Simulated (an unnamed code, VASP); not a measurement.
Al12Ga in VASP and in the unnamed code

```xyz
13
Lattice="5.6344 0.0000 0.0000 0.0000 5.6344 0.0000 0.0000 0.0000 21.1039" Properties=species:S:1:pos:R:3 pbc="T T T"
Al    1.4086    1.4086    4.0000
Al    1.4086    4.2258    4.0000
Al    4.2258    1.4086    4.0000
Al    4.2258    4.2258    4.0000
Al    0.0000    0.0000    6.0516
Al    0.0000    2.8172    6.0516
Al    2.8172    0.0000    6.0516
Al    2.8172    2.8172    6.0516
Al    1.4086    1.4086    8.1039
Al    1.4086    4.2258    8.1039
Al    4.2258    1.4086    8.1039
Al    4.2258    4.2258    8.1039
Ga    2.3477    2.3477   10.6939
```

Alike in both runs: task single point; functional LDA; k mesh 5 × 5 × 1; occupations gaussian, width 0.1 eV; collinear spin.

|  | VASP | unnamed code |
| --- | --- | --- |
| version | VASP 6.6.1 | unnamed code |
| potentials or method | VASP PAW LDA potentials, release 64 (Al, Ga_d) | scalar-relativistic, plane waves, PAW |
| plane-wave cutoff (eV) | 520 | 420 |
| valence electrons in the cell | 49 | 49 |

```csv
,VASP,unnamed code,unnamed code less VASP
gap on the k mesh at the Fermi level (eV),none,none,-
rms of the force components (eV/Å),0.186,0.186,+0.0001
net moment per atom (μB),0.00,0.00,0.000
```

The unnamed code warns that its potentials were made for another functional, while VASP's fit it. LDA's correlation is that of Perdew and Zunger in VASP and of Perdew and Wang (1992) in the unnamed code. Atom by atom the forces differ by 0.001 eV/Å (rms over components). A gap of «none» marks a metal or a gap that the smearing closes. The unnamed code's warnings: seeded moment not kept, stability check not made.

How long it took:

- unnamed code: 62 s of wall time on 1 thread of an Intel Xeon Platinum 8488C (Sapphire Rapids), started by `dft run input.yaml --threads 1 --pin off --max-ram 3072MiB --backend cpu --events-out ev --progress --plain --runs-dir out`.

Each time is that of a single run on a shared host, so it is rough. A time includes anything else that the run computed. The unnamed code was a development build. These times show the scale of the cost.
